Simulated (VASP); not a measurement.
# SnO2 (P1) in VASP: notebook

The runs below take SnO2 through single point, with PBE.

All numbers are computed with VASP 6.6.1; they aren't measurements. Logs are shortened: lines on timing, memory, paths and dates and some standing lists are left out, and cuts for length are marked.

## Step 1: The cell of the first run

The typed cell holds 3 atoms: a = 3.513 Å, b = 3.513 Å, c = 3.513 Å, α = 60.00°, β = 60.00°, γ = 60.00°.

## Step 2: Single point, PBE

The input, INCAR:

```
SYSTEM = SnO2
PREC     = Accurate       ! precision mode
ENCUT    = 600            ! plane-wave cutoff, eV
EDIFF    = 1E-6           ! SCF threshold, eV
ISMEAR   = 0              ! smearing method
SIGMA    = 0.01           ! smearing width, eV
LREAL    = .FALSE.        ! projectors in reciprocal space
LASPH    = .TRUE.         ! aspherical terms in the spheres
NELM     = 120            ! most SCF steps
ALGO     = Normal         ! electronic algorithm
ISIF     = 2              ! what is computed and relaxed
LWAVE    = .FALSE.        ! write WAVECAR
LCHARG   = .FALSE.        ! write CHGCAR
GGA      = PE             ! functional
NBANDS   = 20             ! bands
GGA_COMPAT= .FALSE.
```

The input, KPOINTS:

```
Automatic mesh
0
Gamma
  1 1 1
  0.5 0.5 0.5
```

The input, POSCAR:

```
SnO2
1.0
    0.0000000000      2.4844140900      2.4844140900
    2.4844140900      0.0000000000      2.4844140900
    2.4844140900      2.4844140900      0.0000000000
Sn O
1 2
Direct
    0.0000000000      0.0000000000      0.0000000000
    0.2650000000      0.2500000000      0.2400000000
    0.7500000000      0.7700000000      0.7450000000
```

Potentials or basis: VASP PAW PBE potentials, release 64 (Sn_d, O).

On the command line:

```
> cat potpaw_PBE.64/Sn_d/POTCAR potpaw_PBE.64/O/POTCAR > POTCAR
> mpirun -np 1 vasp_std > vasp.out
```

OUTCAR:

```text
SYSTEM = SnO2
   PREC = Accurate
   ENCUT = 600
   EDIFF = 1E-6
   ISMEAR = 0
   LREAL = .FALSE.
   LASPH = .TRUE.
   NELM = 120
   ISIF = 2
   GGA = PE

 ion  position               nearest neighbor table
   1  0.000  0.000  0.000-   2 2.11   3 2.11   3 2.14   2 2.15   3 2.15   2 2.17   2 2.18   3 2.21

   2  0.265  0.250  0.240-   1 2.11   1 2.15   1 2.17   1 2.18
   3  0.750  0.770  0.745-   1 2.11   1 2.14   1 2.15   1 2.21

  LATTYP: Found a face centered cubic cell.
 ALAT       =     4.9688281800

  Lattice vectors:

 A1 = (   0.0000000000,   2.4844140900,   2.4844140900)
 A2 = (   2.4844140900,   0.0000000000,   2.4844140900)
 A3 = (   2.4844140900,   2.4844140900,   0.0000000000)

Analysis of symmetry for initial positions (statically):
=====================================================================
 Subroutine PRICEL returns:
 Original cell was already a primitive cell.

 Routine SETGRP: Setting up the symmetry group for a
 face centered cubic supercell.

 Subroutine GETGRP returns: Found  1 space group operations
 (whereof  1 operations were pure point group operations)
 out of a pool of 48 trial point group operations.

The static configuration has the point symmetry C_1 .

Analysis of symmetry for dynamics (positions and initial velocities):
=====================================================================
 Subroutine PRICEL returns:
 Original cell was already a primitive cell.

 Routine SETGRP: Setting up the symmetry group for a
 face centered cubic supercell.

 Subroutine GETGRP returns: Found  1 space group operations
 (whereof  1 operations were pure point group operations)
 out of a pool of 48 trial point group operations.

The dynamic configuration has the point symmetry C_1 .

 Subroutine INISYM returns: Found  1 space group operations
 (whereof  1 operations are pure point group operations),
 and found     1 'primitive' translations

----------------------------------------------------------------------------------------

                                     Primitive cell

  volume of cell :      30.6692

  direct lattice vectors                    reciprocal lattice vectors
     0.000000000  2.484414090  2.484414090    -0.201254695  0.201254695  0.201254695
     2.484414090  0.000000000  2.484414090     0.201254695 -0.201254695  0.201254695
[... 63 lines left out ...]
   LASPH  =      T    aspherical Exc in radial PAW
   ENCUT  =  600.0 eV  44.10 Ry    6.64 a.u.   7.02  7.02  7.02*2*pi/ulx,y,z
   NELM   =    120;   NELMIN=  2; NELMDL= -5     # of ELM steps
   EDIFF  = 0.1E-05   stopping-criterion for ELM
   LREAL  =      F    real-space projection
   EDIFFG = 0.1E-04   stopping-criterion for IOM
   NSW    =      0    number of steps for IOM
   IBRION =     -1    ionic relax: 0-MD 1-quasi-New 2-CG
   NFREE  =      0    steps in history (QN), initial steepest desc. (CG)
   ISIF   =      2    stress and relaxation
   ISYM   =      2    0-nonsym 1-usesym 2-fastsym
   POTIM  = 0.5000    time-step for ionic-motion
   TEBEG  =    0.0;   TEEND  =   0.0 temperature during run
   PSTRESS=    0.0 pullay stress
   NELECT =      26.0000    total number of electrons
   NUPDOWN=      -1.0000    fix difference up-down
   EMIN   =  10.00;   EMAX   =-10.00  energy-range for DOS
   EFERMI =   0.00;   METHOD = LEGACY
   ISMEAR =     0;   SIGMA  =   0.01  broadening in eV -4-tet -1-fermi 0-gaus
   EFERMI_NEDOS =   21; number of points for ismear=-14 and -15
   IALGO  =     38    algorithm
   IMIX   =      4    mixing-type and parameters
     AMIX     =   0.40;   BMIX     =  1.00
     AMIX_MAG =   1.60;   BMIX_MAG =  1.00
  volume/ion in A,a.u.               =      10.22        68.99
  Fermi-wavevector in a.u.,A,eV,Ry     =   1.549406  2.927953 32.662958  2.400660
  Thomas-Fermi vector in A             =   2.654218
   LORBIT       =      0    0 simple, 1 ext, 2 COOP (PROOUT), +10 PAW based schemes
   GGA     = PE    functional components
   LHFCALC =     F    Hartree Fock is set to
   AEXX    =    0.0000 exact exchange contribution
   IVDW    =     0    specifies the selected vdW correction
   LEPSILON=     F    determine dielectric tensor
   LRPA    =     F    only Hartree local field effects (RPA)
 non-spin polarized calculation
 Gauss-broadening in eV      SIGMA  =   0.01
  energy-cutoff  :      600.00
  volume of cell :       30.67
 maximum number of plane-waves:      1008
 NGX is ok and might be reduce to    28
   NGX = 13   NGY = 13   NGZ = 13

 number of electron      26.0000005 magnetization

 Free energy of the ion-electron system (eV)
  ---------------------------------------------------
  ext. energy  EPLUGINS =         0.00000000
  ---------------------------------------------------
  free energy    TOTEN  =       -20.38462165 eV

  energy without entropy =      -20.38462165  energy(sigma->0) =      -20.38462165

 E-fermi :   6.4287     XC(G=0): -12.3477

 val. band max:        6.3457970385   @ k =   0.5000   0.0000   0.0000
 cond. band min:      13.8458719767   @ k =   0.0000   0.5000   0.0000
 fundamental gap:      7.5000749382
 Fermi energy:         6.4287473935

 k-point     1 :       0.5000    0.5000    0.5000
  band No.  band energies     occupation
      1     -12.3026      2.00000
      2     -11.3975      2.00000
      3     -11.3914      2.00000
      4     -11.1868      2.00000
      5     -11.1851      2.00000
      6      -9.5813      2.00000
[... 81 lines left out ...]
     19      24.7858      0.00000
     20      25.0099      0.00000

------------------------ aborting loop because EDIFF is reached ----------------------------------------

  FORCE on cell =-STRESS in cart. coord.  units (eV):
  Direction    XX          YY          ZZ          XY          YZ          ZX
  --------------------------------------------------------------------------------------
  -------------------------------------------------------------------------------------
  Total        2.6980869      2.6848402      2.6359246      0.1424698      0.7370758     -0.2759394
  in kB      140.9498359    140.2578163    137.7024368      7.4427152     38.5053241    -14.4152541
  external PRESSURE =     139.6366963 kB  Pullay stress =       0.0000000 kB

 VOLUME and BASIS-vectors are now :
 -----------------------------------------------------------------------------
  energy-cutoff  :      600.00
  volume of cell :       30.67
      direct lattice vectors                 reciprocal lattice vectors
     0.000000000  2.484414090  2.484414090    -0.201254695  0.201254695  0.201254695
     2.484414090  0.000000000  2.484414090     0.201254695 -0.201254695  0.201254695
     2.484414090  2.484414090  0.000000000     0.201254695  0.201254695 -0.201254695

 POSITION                                       TOTAL-FORCE (eV/Angst)
 -----------------------------------------------------------------------------------
      0.00000      0.00000      0.00000         0.052909      0.108188      0.648553
      1.21736      1.25463      1.27947         0.977013     -0.437336     -0.140003
      3.76389      3.71420      3.77631        -1.029923      0.329148     -0.508550
 -----------------------------------------------------------------------------------
    total drift:                               -0.000082      0.000061     -0.000121

  FREE ENERGIE OF THE ION-ELECTRON SYSTEM (eV)
  ---------------------------------------------------
  free  energy   TOTEN  =       -20.3846216517 eV

  energy  without entropy=      -20.3846216517  energy(sigma->0) =      -20.38462165
```

stdout:

```text
POSCAR found type information on POSCAR SnO
 POSCAR found :  2 types and       3 ions
 scaLAPACK will be used
 LDA part: xc-table for (Slater+PW92), standard interpolation
 POSCAR, INCAR and KPOINTS ok, starting setup
 FFT: planning ... GRIDC
 FFT: planning ... GRID_SOFT
 FFT: planning ... GRID
 WAVECAR not read
 entering main loop
```

It took 12 s on 1 thread of Intel Xeon 8259CL, shared host; peak memory 0.15 GiB.

Results:

```yaml
Free_energy: -20.3846 eV
Pressure: 14.0 GPa
Largest_force: 1.195 eV/Å
Band_gap_on_the_k_mesh: 7.50 eV, indirect (least direct gap 7.71 eV)
```

Forces in eV/Å, atoms in the order of the input:
```
Sn   0.053  0.108  0.649
O    0.977 -0.437 -0.140
O   -1.030  0.329 -0.509
```

Levels at points of the mesh, in eV from the valence-band top:
| k point | band 11 | band 12 | band 13 | band 14 | band 15 | band 16 |
| --- | --- | --- | --- | --- | --- | --- |
| (0.50, 0.50, 0.50) | -1.37 | -0.27 | -0.01 | 7.80 | 10.51 | 13.12 |
| (0.50, 0.00, 0.00) | -1.42 | -0.22 | 0.00 | 7.85 | 10.50 | 13.16 |
| (0.00, 0.00, 0.50) | -1.30 | -0.35 | -0.07 | 7.64 | 10.55 | 13.12 |
| (0.00, 0.50, 0.00) | -1.36 | -0.37 | -0.21 | 7.50 | 10.61 | 13.30 |

Caveat: the k points lie up to 2.19 Å⁻¹ apart; spin-orbit coupling is left out, which moves the levels of the heavy elements; forces of over 1 eV/Å act on the atoms, so gaps and moduli don't describe the material at rest. A k mesh can miss the band edges.

## Step 3: Single point, PBE

This run uses another cell than the first one, of 9.07 Å³/atom, 0.887 times its volume.

The input, INCAR:

```
SYSTEM = SnO2
PREC = Accurate
ENCUT = 600
EDIFF = 1E-6
ISMEAR = 0
SIGMA = 0.01
LREAL = .False.
LASPH = .True.
NELM = 120
ALGO = Normal
ISIF = 2
LWAVE = .False.
LCHARG = .False.
GGA = PE
NBANDS = 20
GGA_COMPAT = .False.
```

KPOINTS is that of step 2.

The input, POSCAR:

```
SnO2
1.0
    0.0000000000      2.3868840000      2.3868840000
    2.3868840000      0.0000000000      2.3868840000
    2.3868840000      2.3868840000      0.0000000000
Sn O
1 2
Direct
    0.0000000000      0.0000000000      0.0000000000
    0.2650000000      0.2500000000      0.2400000000
    0.7500000000      0.7700000000      0.7450000000
```

Potentials or basis: VASP PAW PBE potentials, release 64 (Sn_d, O).

On the command line:

```
> cat potpaw_PBE.64/Sn_d/POTCAR potpaw_PBE.64/O/POTCAR > POTCAR
> mpirun -np 1 vasp_std > vasp.out
```

It took 11 s on 1 thread of Intel Xeon 8259CL, shared host; peak memory 0.15 GiB.

The run converged. Its results:

```yaml
Free_energy: -19.6280 eV
Pressure: 59.6 GPa
Largest_force: 1.566 eV/Å
Band_gap_on_the_k_mesh: 9.07 eV, indirect (least direct gap 9.29 eV)
```

Forces on the atoms (eV/Å):
```
Sn   0.085  0.155  0.994
O    1.239 -0.564 -0.264
O   -1.324  0.410 -0.730
```

Stress tensor (GPa, compression positive):
```
59.81  1.30 -2.56
 1.30 59.77  6.78
-2.56  6.78 59.27
```

Levels at points of the mesh, in eV from the valence-band top:
| k point | band 10 | band 11 | band 12 | band 13 | band 14 | band 15 | band 16 | band 17 |
| --- | --- | --- | --- | --- | --- | --- | --- | --- |
| (0.50, 0.50, 0.50) | -2.14 | -1.69 | -0.31 | 0.00 | 9.38 | 11.18 | 14.56 | 15.27 |
| (0.50, 0.00, 0.00) | -2.14 | -1.74 | -0.27 | 0.00 | 9.44 | 11.15 | 14.61 | 15.21 |
| (0.00, 0.00, 0.50) | -2.11 | -1.60 | -0.40 | -0.07 | 9.22 | 11.27 | 14.55 | 15.33 |
| (0.00, 0.50, 0.00) | -1.93 | -1.65 | -0.41 | -0.22 | 9.07 | 11.37 | 14.74 | 15.19 |

Caveat: the k points lie up to 2.28 Å⁻¹ apart; spin-orbit coupling is left out, which moves the levels of the heavy elements; forces of over 1 eV/Å act on the atoms, so gaps and moduli don't describe the material at rest. Expect the measured gap to be larger: semilocal functionals such as PBE lack the derivative discontinuity.
